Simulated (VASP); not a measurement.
# VSbS4 (F-43m) in VASP: a series of runs

VSbS4 is run at these levels: PBE; tasks: single point.

Everything below comes from runs of VASP 6.6.1. Logs are shortened: lines on timing, memory, paths and dates and some standing lists are left out, and cuts for length are marked.

## Step 1: The cell of the first run

The structure is cubic, space group F-43m (No. 216). The conventional cell has a = 7.624 Å, b = 7.624 Å, c = 7.624 Å, α = 90.00°, β = 90.00°, γ = 90.00°. V (site symmetry -43m) has 12 S at 3.16 Å and 4 Sb at 3.30 Å within 4.2 Å. Within 4.2 Å of Sb (site symmetry -43m) lie 12 S at 3.16 Å and 4 V at 3.30 Å. S (site symmetry 3m) has 6 S at 2.66 to 2.73 Å and 3 V at 3.16 Å and 3 Sb at 3.16 Å within 3.5 Å.

The cell was generated, and may not be a known phase.

## Step 2: Single point, PBE, collinear spin, ferromagnetic start

Contents of INCAR:

```
PREC     = Accurate       # precision mode
ENCUT    = 520            # plane-wave cutoff, eV
EDIFF    = 1E-7           # SCF threshold, eV
ISMEAR   = 0              # smearing method
SIGMA    = 0.1            # smearing width, eV
LREAL    = F              # projectors in reciprocal space
LASPH    = T              # aspherical terms in the spheres
NELM     = 150            # most SCF steps
ALGO     = Normal         # electronic algorithm
ISIF     = 2              # what is computed and relaxed
LWAVE    = F              # write WAVECAR
LCHARG   = F              # write CHGCAR
ISPIN    = 2              # spin polarisation
MAGMOM   = 2 0 0 0 0 0    # initial moments
LORBIT   = 11             # projections on sites
LMAXMIX  = 4              # l up to which the mixer works
GGA      = PE             # functional
NBANDS   = 34             # bands
```

Contents of KPOINTS:

```
Automatic mesh
0
Gamma
  4 4 4
```

Contents of POSCAR:

```
VSbS4
1.0
    0.0000000000      3.8122068065      3.8122068065
    3.8122068065      0.0000000000      3.8122068065
    3.8122068065      3.8122068065      0.0000000000
V Sb S
1 1 4
Direct
    0.7500000000      0.7500000000      0.7500000000
    0.0000000000      0.0000000000      0.0000000000
    0.3765136687      0.3765136687      0.8704589940
    0.8704589940      0.3765136687      0.3765136687
    0.3765136687      0.3765136687      0.3765136687
    0.3765136687      0.8704589940      0.3765136687
```

Potentials or basis: VASP PAW PBE potentials, release 64 (V_sv, Sb, S).

On the command line:

```sh
cat potpaw_PBE.64/V_sv/POTCAR potpaw_PBE.64/Sb/POTCAR potpaw_PBE.64/S/POTCAR > POTCAR
mpirun -np 1 vasp_std > vasp.out
```

OUTCAR:

```text
PREC = Accurate
   ENCUT = 520
   EDIFF = 1E-7
   ISMEAR = 0
   LREAL = F
   LASPH = T
   NELM = 150
   ISIF = 2
   ISPIN = 2
   LORBIT = 11
   GGA = PE

 ion  position               nearest neighbor table
   1  0.750  0.750  0.750-   2 3.30   2 3.30   2 3.30   2 3.30
   2  0.000  0.000  0.000-   4 3.16   6 3.16   3 3.16   4 3.16   3 3.16   6 3.16   5 3.16   5 3.16
                             5 3.16   3 3.16   4 3.16   6 3.16   1 3.30   1 3.30   1 3.30   1 3.30
   3  0.377  0.377  0.870-   4 2.66   5 2.66   6 2.66   5 2.73   6 2.73   4 2.73   2 3.16   2 3.16
                             2 3.16
   4  0.870  0.377  0.377-   3 2.66   5 2.66   6 2.66   5 2.73   3 2.73   6 2.73   2 3.16   2 3.16
                             2 3.16
   5  0.377  0.377  0.377-   3 2.66   4 2.66   6 2.66   3 2.73   6 2.73   4 2.73   2 3.16   2 3.16
                             2 3.16
   6  0.377  0.870  0.377-   3 2.66   4 2.66   5 2.66   3 2.73   5 2.73   4 2.73   2 3.16   2 3.16
                             2 3.16

  LATTYP: Found a face centered cubic cell.
 ALAT       =     7.6244136130

  Lattice vectors:

 A1 = (   0.0000000000,   3.8122068065,   3.8122068065)
 A2 = (   3.8122068065,   0.0000000000,   3.8122068065)
 A3 = (   3.8122068065,   3.8122068065,   0.0000000000)

Analysis of symmetry for initial positions (statically):
=====================================================================
 Subroutine PRICEL returns:
 Original cell was already a primitive cell.

 Routine SETGRP: Setting up the symmetry group for a
 face centered cubic supercell.

 Subroutine GETGRP returns: Found 24 space group operations
 (whereof 24 operations were pure point group operations)
 out of a pool of 48 trial point group operations.

The static configuration has the point symmetry T_d .

Analysis of symmetry for dynamics (positions and initial velocities):
=====================================================================
 Subroutine PRICEL returns:
 Original cell was already a primitive cell.

 Routine SETGRP: Setting up the symmetry group for a
 face centered cubic supercell.

 Subroutine GETGRP returns: Found 24 space group operations
 (whereof 24 operations were pure point group operations)
 out of a pool of 48 trial point group operations.

The dynamic configuration has the point symmetry T_d .

Analysis of structural, dynamic, and magnetic symmetry:
=====================================================================
 Subroutine PRICEL returns:
 Original cell was already a primitive cell.

 Routine SETGRP: Setting up the symmetry group for a
 face centered cubic supercell.

 Subroutine GETGRP returns: Found 24 space group operations
 (whereof 24 operations were pure point group operations)
 out of a pool of 48 trial point group operations.

The overall configuration has the point symmetry T_d .

 Subroutine INISYM returns: Found 24 space group operations
 (whereof 24 operations are pure point group operations),
 and found     1 'primitive' translations

----------------------------------------------------------------------------------------

                                     Primitive cell

  volume of cell :     110.8050

  direct lattice vectors                    reciprocal lattice vectors
     0.000000000  3.812206806  3.812206806    -0.131157627  0.131157627  0.131157627
     3.812206806  0.000000000  3.812206806     0.131157627 -0.131157627  0.131157627
     3.812206806  3.812206806  0.000000000     0.131157627  0.131157627 -0.131157627

  length of vectors
     5.391274568  5.391274568  5.391274568     0.227171675  0.227171675  0.227171675

  position of ions in fractional coordinates (direct lattice)
     0.750000000  0.750000000  0.750000000
     0.000000000  0.000000000  0.000000000
     0.376513669  0.376513669  0.870458994
     0.870458994  0.376513669  0.376513669
     0.376513669  0.376513669  0.376513669
     0.376513669  0.870458994  0.376513669

  ion indices of the primitive-cell ions
   primitive index   ion index
                 1           1
                 2           2
                 3           3
[... 36 lines left out ...]
  0.500000  0.250000  0.000000     24.000000
 -0.250000  0.250000  0.000000     12.000000
  0.500000  0.500000  0.000000      3.000000
 -0.250000  0.500000  0.250000      6.000000
   k-points           NKPTS =      8   k-points in BZ     NKDIM =      8   number of bands    NBANDS=     34
   number of dos      NEDOS =    301   number of ions     NIONS =      6
   total plane-waves  NPLWV =  64000
   dimension x,y,z NGX =    40 NGY =   40 NGZ =   40
   dimension x,y,z NGXF=    80 NGYF=   80 NGZF=   80
   ions per type =               1   1   4
   NGX,Y,Z   is equivalent  to a cutoff of  12.33, 12.33, 12.33 a.u.
   NGXF,Y,Z  is equivalent  to a cutoff of  24.67, 24.67, 24.67 a.u.
 SYSTEM =  unknown system
   PREC   = accura    normal or accurate (medium, high low for compatibility)
   ISTART =      0    job   : 0-new  1-cont  2-samecut
   ICHARG =      2    charge: 1-file 2-atom 10-const
   ISPIN  =      2    spin polarized calculation?
   LNONCOLLINEAR =      F non collinear calculations
   LSORBIT =      F    spin-orbit coupling
   LASPH  =      T    aspherical Exc in radial PAW
   ENCUT  =  520.0 eV  38.22 Ry    6.18 a.u.  10.02 10.02 10.02*2*pi/ulx,y,z
   NELM   =    150;   NELMIN=  2; NELMDL= -5     # of ELM steps
   EDIFF  = 0.1E-06   stopping-criterion for ELM
   LREAL  =      F    real-space projection
   EDIFFG = 0.1E-05   stopping-criterion for IOM
   NSW    =      0    number of steps for IOM
   IBRION =     -1    ionic relax: 0-MD 1-quasi-New 2-CG
   NFREE  =      0    steps in history (QN), initial steepest desc. (CG)
   ISIF   =      2    stress and relaxation
   ISYM   =      2    0-nonsym 1-usesym 2-fastsym
   POTIM  = 0.5000    time-step for ionic-motion
   TEBEG  =    0.0;   TEEND  =   0.0 temperature during run
   PSTRESS=    0.0 pullay stress
   NELECT =      42.0000    total number of electrons
   NUPDOWN=      -1.0000    fix difference up-down
   EMIN   =  10.00;   EMAX   =-10.00  energy-range for DOS
   EFERMI =   0.00;   METHOD = LEGACY
   ISMEAR =     0;   SIGMA  =   0.10  broadening in eV -4-tet -1-fermi 0-gaus
   EFERMI_NEDOS =   21; number of points for ismear=-14 and -15
   IALGO  =     38    algorithm
   IMIX   =      4    mixing-type and parameters
     AMIX     =   0.40;   BMIX     =  1.00
     AMIX_MAG =   1.60;   BMIX_MAG =  1.00
  volume/ion in A,a.u.               =      18.47       124.62
  Fermi-wavevector in a.u.,A,eV,Ry     =   1.184781  2.238912 19.098585  1.403706
  Thomas-Fermi vector in A             =   2.320988
   LORBIT       =     11    0 simple, 1 ext, 2 COOP (PROOUT), +10 PAW based schemes
   GGA     = PE    functional components
   LHFCALC =     F    Hartree Fock is set to
   AEXX    =    0.0000 exact exchange contribution
   IVDW    =     0    specifies the selected vdW correction
   LEPSILON=     F    determine dielectric tensor
   LRPA    =     F    only Hartree local field effects (RPA)
 spin polarized calculation
 Gauss-broadening in eV      SIGMA  =   0.10
  energy-cutoff  :      520.00
  volume of cell :      110.80
 maximum number of plane-waves:      2998
   NGX = 21   NGY = 21   NGZ = 21

 number of electron      42.0000004 magnetization       0.1651084

 number of electron      42.0000003 magnetization      -0.1577055

 Free energy of the ion-electron system (eV)
  ---------------------------------------------------
  ext. energy  EPLUGINS =         0.00000000
  ---------------------------------------------------
  free energy    TOTEN  =       -23.18460772 eV

  energy without entropy =      -23.12623970  energy(sigma->0) =      -23.15542371

 E-fermi :   7.7225     XC(G=0): -10.8160

 val. band max:        7.7031263923   @ k =   0.5000   0.2500   0.0000
 cond. band min:       7.7229316943   @ k =   0.5000   0.0000   0.0000
 fundamental gap:      0.0198053020
 Fermi energy:         7.7225427458

 spin component 1

 k-point     1 :       0.0000    0.0000    0.0000
  band No.  band energies     occupation
      1     -57.0901      1.00000
      2     -30.9275      1.00000
      3     -30.9275      1.00000
      4     -30.9275      1.00000
      5      -8.4693      1.00000
      6      -4.1168      1.00000
[... 277 lines left out ...]
     32      14.1923      0.00000
     33      15.1352      0.00000
 Fermi energy:         7.7225427458

 spin component 2

 k-point     1 :       0.0000    0.0000    0.0000
  band No.  band energies     occupation
      1     -57.0796      1.00000
      2     -30.9165      1.00000
      3     -30.9165      1.00000
      4     -30.9164      1.00000
      5      -8.4995      1.00000
      6      -4.1585      1.00000
[... 277 lines left out ...]
     32      14.1817      0.00000
     33      15.1203      0.00000
 [bands above 33 left out]

------------------------ aborting loop because EDIFF is reached ----------------------------------------

  FORCE on cell =-STRESS in cart. coord.  units (eV):
  Direction    XX          YY          ZZ          XY          YZ          ZX
  --------------------------------------------------------------------------------------
  -------------------------------------------------------------------------------------
  Total       -2.2088612     -2.2088612     -2.2088612      0.0000000      0.0000000     -0.0000000
  in kB      -31.9388783    -31.9388783    -31.9388783      0.0000000      0.0000000     -0.0000000
  external PRESSURE =     -31.9388783 kB  Pullay stress =       0.0000000 kB

 VOLUME and BASIS-vectors are now :
 -----------------------------------------------------------------------------
  energy-cutoff  :      520.00
  volume of cell :      110.80
      direct lattice vectors                 reciprocal lattice vectors
     0.000000000  3.812206806  3.812206806    -0.131157627  0.131157627  0.131157627
     3.812206806  0.000000000  3.812206806     0.131157627 -0.131157627  0.131157627
     3.812206806  3.812206806  0.000000000     0.131157627  0.131157627 -0.131157627

 POSITION                                       TOTAL-FORCE (eV/Angst)
 -----------------------------------------------------------------------------------
      5.71831      5.71831      5.71831         0.000000      0.000000      0.000000
      0.00000      0.00000      0.00000         0.000000      0.000000      0.000000
      4.75372      4.75372      2.87070        -0.012432     -0.012432      0.012432
      2.87070      4.75372      4.75372         0.012432     -0.012432     -0.012432
      2.87070      2.87070      2.87070         0.012432      0.012432      0.012432
      4.75372      2.87070      4.75372        -0.012432      0.012432     -0.012432
 -----------------------------------------------------------------------------------
    total drift:                               -0.000000     -0.000000     -0.000000

  FREE ENERGIE OF THE ION-ELECTRON SYSTEM (eV)
  ---------------------------------------------------
  free  energy   TOTEN  =       -23.1846077154 eV

  energy  without entropy=      -23.1262397041  energy(sigma->0) =      -23.15542371

 total charge

# of ion       s       p       d       tot
------------------------------------------
    1        2.137   6.027   2.942  11.106
    2        1.268   0.959   0.041   2.267
    3        1.435   2.088   0.000   3.523
    4        1.435   2.088   0.000   3.523
    5        1.435   2.088   0.000   3.523
    6        1.435   2.088   0.000   3.523
--------------------------------------------------
tot          9.145  15.338   2.983  27.465

 magnetization (x)

# of ion       s       p       d       tot
------------------------------------------
    1       -0.000  -0.000   0.003   0.003
    2       -0.000  -0.001  -0.001  -0.002
    3       -0.002  -0.025   0.000  -0.027
    4       -0.002  -0.025   0.000  -0.027
    5       -0.002  -0.025   0.000  -0.027
    6       -0.002  -0.025   0.000  -0.027
--------------------------------------------------
tot         -0.007  -0.104   0.003  -0.108
```

It took 72 s on 1 thread of AMD EPYC 9R45 (Zen 5), shared host; peak memory 0.28 GiB.

Results:

```yaml
Free_energy: -23.1846 eV
Pressure: -3.2 GPa
Largest_force: 0.022 eV/Å
Net_moment: -0.16 μB per cell
Site_moments: V +0.00; Sb -0.00; S -0.03 μB
Valence_electrons_inside_the_program's_atomic_spheres: V 11.11; Sb 2.27; S 3.52
```

Forces in eV/Å, atoms in the order of the input:
```
V    0.000  0.000  0.000
Sb   0.000  0.000  0.000
S   -0.012 -0.012  0.012
S    0.012 -0.012 -0.012
S    0.012  0.012  0.012
S   -0.012  0.012 -0.012
```

Caveat: the cell stands under tension; the moments typed at the start vanished in this run; spin-orbit coupling is left out, which moves the levels of the heavy elements.

## Step 3: Single point, PBE, collinear spin, ferromagnetic start

This run uses another cell than the first one, of 20.72 Å³/atom.

Contents of INCAR:

```
  PREC = Accurate
  ENCUT = 520
  EDIFF = 1E-6
  ISMEAR = 0
  SIGMA = 0.1
  LREAL = F
  LASPH = T
  NELM = 150
  ALGO = Normal
  ISIF = 2
  LWAVE = F
  LCHARG = T
  ISPIN = 2
  MAGMOM = 2 0 0 0 0 0
  LORBIT = 11
  LMAXMIX = 4
  GGA = PE
  LELF = T
  LVHAR = T
  NBANDS = 34
```

Contents of KPOINTS:

```
regular mesh
0
Gamma
  4 4 4
```

Contents of POSCAR:

```
VSbS4
1.0
    0.0000000000      3.9614882600      3.9614882600
    3.9614882600      0.0000000000      3.9614882600
    3.9614882600      3.9614882600      0.0000000000
V Sb S
1 1 4
Direct
    0.7500000000      0.7500000000      0.7500000000
    0.0000000000      0.0000000000      0.0000000000
    0.3748045600      0.3748045600      0.8755863300
    0.8755863300      0.3748045600      0.3748045600
    0.3748045600      0.3748045600      0.3748045600
    0.3748045600      0.8755863300      0.3748045600
```

Potentials or basis: VASP PAW PBE potentials, release 64 (V_sv, Sb, S).

On the command line:

```sh
cat potpaw_PBE.64/V_sv/POTCAR potpaw_PBE.64/Sb/POTCAR potpaw_PBE.64/S/POTCAR > POTCAR
mpirun -np 1 vasp_std > vasp.out
```

Wall time 58 s (1 thread of AMD EPYC 9R45 (Zen 5), shared host); peak memory 0.31 GiB.

It converged, with:

```
Free energy                                           : -22.6438 eV
Pressure                                              : -8.7 GPa
Largest force                                         : 0.141 eV/Å
Band gap on the k mesh                                : zero (filled and empty bands overlap)
Net moment                                            : 0.00 μB per cell
Valence electrons inside the program's atomic spheres : V 11.06; Sb 2.23; S 3.50
```

Forces in eV/Å, atoms in the order of the input:
```
V    0.000  0.000  0.000
Sb   0.000  0.000  0.000
S   -0.082 -0.082  0.082
S    0.082 -0.082 -0.082
S    0.082  0.082  0.082
S   -0.082  0.082 -0.082
```

Levels at points of the mesh, in eV from the Fermi level:
Spin up:
```
           k point  band 17  band 18  band 19  band 20  band 21  band 22  band 23  band 24  band 25  band 26
(0.00, 0.00, 0.00)    -0.97    -0.97     0.53     0.53     0.56     0.56     0.56     0.68     0.68     0.68
(0.50, 0.00, 0.00)    -2.40    -2.30    -0.28    -0.02    -0.02     0.10     0.36     0.36     0.73     1.27
(0.50, 0.50, 0.00)    -2.30    -2.09    -1.85    -0.43    -0.43    -0.28     0.18     0.67     1.05     1.40
```
Spin down:
```csv
k point,band 17,band 18,band 19,band 20,band 21,band 22,band 23,band 24,band 25,band 26
"(0.00, 0.00, 0.00)",-0.97,-0.97,0.53,0.53,0.56,0.56,0.56,0.68,0.68,0.68
"(0.50, 0.00, 0.00)",-2.40,-2.30,-0.28,-0.02,-0.02,0.10,0.36,0.36,0.73,1.27
"(0.50, 0.50, 0.00)",-2.30,-2.09,-1.85,-0.43,-0.43,-0.28,0.18,0.67,1.05,1.40
```

Caveat: the cell stands under tension; the moments typed at the start vanished in this run; spin-orbit coupling is left out, which moves the levels of the heavy elements. With open d or f shells a metallic result of PBE can be an artefact of self-interaction; +U or a hybrid may open a gap.

The gap in the log of VASP goes by the Fermi energy; the results here count the filled bands.